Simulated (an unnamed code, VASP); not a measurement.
**Cr in VASP and in the unnamed code**

```
CELL_PARAMETERS angstrom
0.00000 2.80582 2.80582
2.80582 0.00000 2.80582
2.80582 2.80582 0.00000
ATOMIC_POSITIONS crystal
Cr 0.12500 0.12500 0.12500
Cr 0.87500 0.87500 0.87500
```

Alike in both runs: functional RPBE; k mesh 11 × 11 × 11; occupations fermi-dirac, width 0.05 eV; collinear spin.

The unnamed code relaxed the structure, and its values are those at the end. VASP's run is a single point on that final structure, the one shown.

|  | VASP | unnamed code |
| --- | --- | --- |
| version | VASP 6.6.1 | unnamed code |
| potentials or method | VASP PAW PBE potentials, release 64 (Cr_pv) | plane waves (420 eV) with PAW, scalar-relativistic |
| plane-wave cutoff (eV) | 520 | 420 |
| valence electrons in the cell | 24 | 28 |

VASP gave:

```
pressure (GPa)                                                : 0.1
net moment per atom (μB)                                      : 0.00
size of the moment on the site where the two differ most (μB) : 3.23
```

**Question.** Which values does the unnamed code return?

**Answer.** Pressure (GPa): 0.0; net moment per atom (μB): 0.00; size of the moment on the site where the two differ most (μB): 3.00.

VASP's potentials were made for PBE, not for RPBE. Site moments also hang on the region over which each program counts them. VASP's potentials hold 24 valence electrons a cell and the unnamed code's 28, so a difference there can come from the potentials and not from the codes.

Cost of the runs:

- unnamed code: 47 s of wall time on 2 threads of an Arm Neoverse V2.

Each time is that of a single run on a shared host, so it is rough. The unnamed code's time covers its whole relaxation, of 10 steps. The unnamed code was a development build.
